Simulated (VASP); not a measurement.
# Zr8Al4HC in VASP: single point with PBE+D3(BJ)

Aim: the single point of Zr8Al4HC with PBE+D3(BJ).

All numbers are computed with VASP 6.6.1; they aren't measurements. Logs are shortened: lines on timing, memory, paths and dates and some standing lists are left out, and cuts for length are marked.

### Step 1. The cell of the first run

The cell holds a slab with vacuum, 28 atoms: a = 6.847 Å, b = 6.847 Å, c = 22.410 Å, α = 90.00°, β = 90.00°, γ = 90.00°.

### Step 2. Single point, PBE+D3(BJ)

INCAR

```
SYSTEM = Zr8Al4HC
ALGO = Normal
EDIFF = 1E-7
ENCUT = 520
GGA = PE
ISIF = 2
ISMEAR = -1
IVDW = 12
LASPH = .True.
LCHARG = .False.
LREAL = Auto
LWAVE = .False.
NBANDS = 133
NELM = 80
PREC = Accurate
SIGMA = 0.1
```

KPOINTS

```
k-points
0
Gamma
  2 2 1
  0 0 0
```

POSCAR

```
Zr8Al4HC
1.0
    6.8468880000      0.0000000000      0.0000000000
    0.0000000000      6.8468880000      0.0000000000
    0.0000000000      0.0000000000     22.4098080000
Zr Al C H
16 8 2 2
Direct
    0.1267729222      0.3467852841      0.1570696188
    0.8486045047      0.3485963258      0.0446233185
    0.8955601435      0.6654994211      0.1671321771
    0.1513972479      0.6514054268      0.0446233185
    0.6514054268      0.8486045047      0.0446233185
    0.3555483893      0.8496706825      0.1528036296
    0.3485963258      0.1513972479      0.0446233185
    0.6467317707      0.1698873999      0.1584886403
    0.1643812488      0.3168008590      0.3955009342
    0.8944063347      0.3382266513      0.2860622456
    0.9109247880      0.6847052267      0.4171610930
    0.1948768550      0.6420727198      0.2795695528
    0.6518435821      0.8925660826      0.2965888864
    0.3834150639      0.8527377693      0.4126229015
    0.3454123976      0.1426049323      0.2860399339
    0.7157412243      0.1342945876      0.3994813342
    0.0362500453      0.0154522755      0.2197162957
    0.0000000000      0.0000000000      0.1046104456
    0.4999935737      0.4999935737      0.1046104456
    0.5721285349      0.5449921190      0.2303768064
    0.0636931698      0.0834977876      0.4835695156
    0.0153500393     -0.0035928731      0.3332067816
    0.5106261414      0.5051638058      0.3544385565
    0.4429749691      0.4227029856      0.4648098725
    0.6317322556      0.9467074677      0.4751446331
    0.8104703918      0.8999563013      0.4969252749
    0.4744199116      0.9178476411      0.5019453982
    0.8299098802      0.8208984870      0.5391076978
```

Potentials or basis: VASP PAW PBE potentials, release 64 (Zr_sv, Al, C, H).

On the command line:

```console
$ cat potpaw_PBE.64/Zr_sv/POTCAR potpaw_PBE.64/Al/POTCAR potpaw_PBE.64/C/POTCAR potpaw_PBE.64/H/POTCAR > POTCAR
$ mpirun -np 1 vasp_std > vasp.out
```

OUTCAR:

```text
SYSTEM = Zr8Al4HC
   EDIFF = 1E-7
   ENCUT = 520
   GGA = PE
   ISIF = 2
   ISMEAR = -1
   IVDW = 12
   LASPH = .True.
   LREAL = Auto
   NELM = 80
   PREC = Accurate
 IVDW          = 12

 ion  position               nearest neighbor table
   1  0.127  0.347  0.157-   3 2.71  17 2.74  18 2.79  19 3.00   2 3.16   7 3.23   4 3.28  10 3.30
                            12 3.44   8 3.50  15 3.54   6 3.75   8 3.76   6 3.78
   2  0.849  0.349  0.045-  18 2.93  19 2.93   4 2.93   8 3.15   1 3.16   3 3.51   7 3.68   5 3.68
                             5 3.68   7 3.68
   3  0.896  0.665  0.167-   1 2.71  20 2.76  18 2.78  17 2.84  12 3.25  19 3.25   4 3.26   6 3.41
                             5 3.45  10 3.48   2 3.51  13 3.69   8 3.80   8 3.86
   4  0.151  0.651  0.045-  18 2.93  19 2.93   2 2.93   6 3.11   3 3.26   1 3.28   5 3.68   7 3.68
                             5 3.68   7 3.68
   5  0.651  0.849  0.045-  18 2.93  19 2.93   7 2.93   6 3.16   8 3.37   3 3.45   4 3.68   2 3.68
                             2 3.68   4 3.68
   6  0.356  0.850  0.153-  19 2.81  18 2.86  17 2.88   8 2.97  20 3.09   4 3.11   5 3.16   7 3.19
                            12 3.36   3 3.41  15 3.60   1 3.75   1 3.78  13 3.82
   7  0.349  0.151  0.045-  18 2.93  19 2.93   5 2.93   6 3.19   1 3.23   8 3.27   4 3.68   2 3.68
                             2 3.68   4 3.68
   8  0.647  0.170  0.158-  19 2.75  18 2.94   6 2.97  20 3.07   2 3.15  17 3.18   7 3.27   5 3.37
                             1 3.50  10 3.52  15 3.53  13 3.63   1 3.76   3 3.80   3 3.86
   9  0.164  0.317  0.396-  24 2.56  21 2.63  22 2.79  23 2.85  15 3.00  10 3.07  11 3.10  16 3.32
                            12 3.43  14 3.53
  10  0.894  0.338  0.286-  22 2.70  17 2.84  20 2.90  12 2.93   9 3.07  16 3.15  23 3.25   1 3.30
                            15 3.37   3 3.48  13 3.48   8 3.52  11 3.78
  11  0.911  0.685  0.417-  26 2.42  25 2.93  22 2.93   9 3.10  21 3.28  23 3.32  16 3.38  14 3.44
                            13 3.53  12 3.66  10 3.78  14 3.79
  12  0.195  0.642  0.280-  20 2.89  23 2.89  10 2.93  22 2.97  17 3.08   3 3.25   6 3.36   9 3.43
                             1 3.44  14 3.55  15 3.57  15 3.58  13 3.59  11 3.66
  13  0.652  0.893  0.297-  22 2.72  15 2.72  20 2.86  16 2.87  23 3.11  14 3.20  17 3.26  10 3.48
                            11 3.53  12 3.59   8 3.63   3 3.69   6 3.82
  14  0.383  0.853  0.413-  27 2.14  25 2.30  23 2.85  16 3.00  21 3.13  24 3.19  13 3.20  22 3.24
                            11 3.44  15 3.47   9 3.53  12 3.55  11 3.79
  15  0.345  0.143  0.286-  22 2.69  13 2.72  17 2.73   9 3.00  23 3.13  10 3.37  20 3.40  14 3.47
                             8 3.53   1 3.54  12 3.57  12 3.58  16 3.59   6 3.60
  16  0.716  0.134  0.399-  25 2.20  22 2.70  26 2.79  13 2.87  14 3.00  21 3.06  23 3.07  24 3.09
                            10 3.15   9 3.32  11 3.38  15 3.59
  17  0.036  0.015  0.220-  22 2.55  18 2.59  15 2.73   1 2.74  10 2.84   3 2.84   6 2.88  12 3.08
                             8 3.18  13 3.26
  18  0.000  0.000  0.105-  17 2.59   3 2.78   1 2.79   6 2.86   5 2.93   4 2.93   2 2.93   7 2.93
                             8 2.94
  19  0.500  0.500  0.105-   8 2.75   6 2.81  20 2.88   7 2.93   4 2.93   2 2.93   5 2.93   1 3.00
                             3 3.25
  20  0.572  0.545  0.230-   3 2.76  23 2.83  13 2.86  19 2.88  12 2.89  10 2.90   8 3.07   6 3.09
                            15 3.40
[... 199 lines left out ...]
  volume/ion in A,a.u.               =      37.52       253.20
  Fermi-wavevector in a.u.,A,eV,Ry     =   0.980926  1.853681 13.091733  0.962215
  Thomas-Fermi vector in A             =   2.111893
   LORBIT       =      0    0 simple, 1 ext, 2 COOP (PROOUT), +10 PAW based schemes
   GGA     = PE    functional components
   LHFCALC =     F    Hartree Fock is set to
   AEXX    =    0.0000 exact exchange contribution
   IVDW    =    12    specifies the selected vdW correction
   LEPSILON=     F    determine dielectric tensor
   LRPA    =     F    only Hartree local field effects (RPA)
 non-spin polarized calculation
  energy-cutoff  :      520.00
  volume of cell :     1050.57
 maximum number of plane-waves:     28318
 NGX is ok and might be reduce to    54

 number of electron     226.0000001 magnetization

 Free energy of the ion-electron system (eV)
  ---------------------------------------------------
  ext. energy  EPLUGINS =         0.00000000
  ---------------------------------------------------
  free energy    TOTEN  =      -185.46250972 eV

  energy without entropy =     -184.48915176  energy(sigma->0) =     -184.97583074

 E-fermi :   2.3556     XC(G=0):  -6.3842

 val. band max:        2.3501664865   @ k =   0.0000   0.5000   0.0000
 cond. band min:       2.3621514805   @ k =   0.5000   0.0000   0.0000
 fundamental gap:      0.0119849939
 Fermi energy:         2.3556322465

 k-point     1 :       0.0000    0.0000    0.0000
  band No.  band energies     occupation
      1     -47.0408      2.00000
      2     -46.7354      2.00000
      3     -46.6887      2.00000
      4     -46.6580      2.00000
      5     -46.6267      2.00000
      6     -46.5642      2.00000
[... 501 lines left out ...]
    124       3.1839      0.00051
    125       3.2907      0.00017
 [bands above 125 left out]

------------------------ aborting loop because EDIFF is reached ----------------------------------------

 Edisp (eV)   -8.84372

 E8    (eV) :    -4.4556

  FORCE on cell =-STRESS in cart. coord.  units (eV):
  Direction    XX          YY          ZZ          XY          YZ          ZX
  --------------------------------------------------------------------------------------
  -------------------------------------------------------------------------------------
  Total     -16.42209   -16.08174    -6.02970     2.55136    -2.00373    -3.20534
  in kB     -25.04463   -24.52556    -9.19564     3.89096    -3.05580    -4.88832
  external pressure =      -19.59 kB  Pullay stress =        0.00 kB

 VOLUME and BASIS-vectors are now :
 -----------------------------------------------------------------------------
  energy-cutoff  :      520.00
  volume of cell :     1050.57
      direct lattice vectors                 reciprocal lattice vectors
     6.846888000  0.000000000  0.000000000     0.146051754  0.000000000  0.000000000
     0.000000000  6.846888000  0.000000000     0.000000000  0.146051754  0.000000000
     0.000000000  0.000000000 22.409808000     0.000000000  0.000000000  0.044623319

 POSITION                                       TOTAL-FORCE (eV/Angst)
 -----------------------------------------------------------------------------------
      0.86800      2.37440      3.51990         1.975649      0.162250     -0.197812
      5.81030      2.38680      1.00000        -0.348868     -0.174650      0.622780
      6.13180      4.55660      3.74540        -1.377555      0.060769     -1.108176
      1.03660      4.46010      1.00000         0.224304      0.376943      0.559493
      4.46010      5.81030      1.00000         0.289278     -0.118149      0.610652
      2.43440      5.81760      3.42430        -0.256444     -0.219053      0.576332
[... 20 lines left out ...]
      3.24830      6.28440     11.24850         1.498502     -0.072898     -0.436109
      5.68230      5.62060     12.08130        -0.037797      0.133441      0.324901
 -----------------------------------------------------------------------------------
    total drift:                               -0.006431     -0.006042     -0.002997

  FREE ENERGIE OF THE ION-ELECTRON SYSTEM (eV)
  ---------------------------------------------------
  free  energy   TOTEN  =      -194.3062261737 eV

  energy  without entropy=     -193.3328682096  energy(sigma->0) =     -193.81954719
```

OSZICAR:

```text
N       E                     dE             d eps       ncg     rms          rms(c)
DAV:   1     0.232382451730E+04    0.23238E+04   -0.10945E+05  1208   0.150E+03
DAV:   2     0.400283565432E+02   -0.22838E+04   -0.22365E+04  1252   0.438E+02
DAV:   3    -0.173595443624E+03   -0.21362E+03   -0.20815E+03  1544   0.102E+02
DAV:   4    -0.206874029900E+03   -0.33279E+02   -0.32878E+02  2008   0.362E+01
[... 24 lines left out ...]
DAV:  29    -0.185462507890E+03   -0.30715E-05   -0.47477E-07   936   0.165E-03    0.639E-04
DAV:  30    -0.185462509100E+03   -0.12104E-05   -0.10314E-07   768   0.858E-04    0.335E-04
DAV:  31    -0.185462509502E+03   -0.40204E-06   -0.26835E-08   728   0.464E-04    0.166E-04
DAV:  32    -0.185462509687E+03   -0.18438E-06   -0.90201E-09   728   0.310E-04    0.974E-05
DAV:  33    -0.185462509724E+03   -0.37784E-07    0.10607E-08   656   0.191E-04
   1 F= -.19430623E+03 E0= -.19381955E+03  d E =-.973358E+00
```

stdout:

```text
POSCAR found type information on POSCAR ZrAlC H
 POSCAR found :  4 types and      28 ions
 scaLAPACK will be used
 LDA part: xc-table for (Slater+PW92), standard interpolation
 POSCAR, INCAR and KPOINTS ok, starting setup
 FFT: planning ... GRIDC
 FFT: planning ... GRID_SOFT
 FFT: planning ... GRID
 WAVECAR not read
 entering main loop
```

Run time: 61 min. Hardware: 1 thread of Intel Xeon 8259CL, shared host; peak memory 1.1 GiB.

What came out:

```yaml
Free_energy: -194.3062 eV
Largest_force: 3.424 eV/Å
Band_gap_on_the_k_mesh: zero (bands 113 and 114 overlap by 0.06 eV)
Dispersion_energy_per_atom: -0.316 eV
```

Forces in eV/Å, atoms in the order of the input:
```
Zr   1.976  0.162 -0.198
Zr  -0.349 -0.175  0.623
Zr  -1.378  0.061 -1.108
Zr   0.224  0.377  0.559
Zr   0.289 -0.118  0.611
Zr  -0.256 -0.219  0.576
Zr  -0.070  0.360  0.566
Zr   1.084 -0.409  0.205
Zr  -0.511  0.347 -1.326
Zr  -0.864  0.980  0.165
Zr  -1.028  0.302 -0.426
Zr  -0.270  0.659  0.619
Zr   0.390 -1.810 -1.274
Zr  -0.972  0.444 -0.255
Zr   1.551  1.717  0.060
Zr  -0.126  1.979  0.831
Al  -1.025 -0.875  0.093
Al  -0.363  0.118 -1.070
Al   0.237  0.310 -0.311
Al  -1.063 -0.842 -0.163
Al  -0.557 -1.014 -0.055
Al   0.886 -1.687  1.301
Al   1.353 -0.016 -0.948
Al   0.936  0.455  0.782
C   -3.155 -1.328  0.105
C    1.600  0.160  0.148
H    1.499 -0.073 -0.436
H   -0.038  0.133  0.325
```

Levels at points of the mesh, in eV from the Fermi level:
```
           k point  band 109  band 110  band 111  band 112  band 113  band 114  band 115  band 116  band 117  band 118
(0.00, 0.00, 0.00)     -0.23     -0.19     -0.13     -0.09      0.05      0.11      0.15      0.28      0.29      0.37
(0.50, 0.00, 0.00)     -0.27     -0.23     -0.11     -0.07     -0.02      0.01      0.11      0.20      0.22      0.27
(0.00, 0.50, 0.00)     -0.23     -0.19     -0.15     -0.09     -0.07     -0.01      0.01      0.07      0.18      0.24
(0.50, 0.50, 0.00)     -0.38     -0.32     -0.23     -0.19     -0.15      0.03      0.09      0.18      0.24      0.30
```

Caveat: the k points lie up to 0.46 Å⁻¹ apart; the atoms stand as in a frame of molecular dynamics; there is no dipole correction, which matters where the two faces differ.
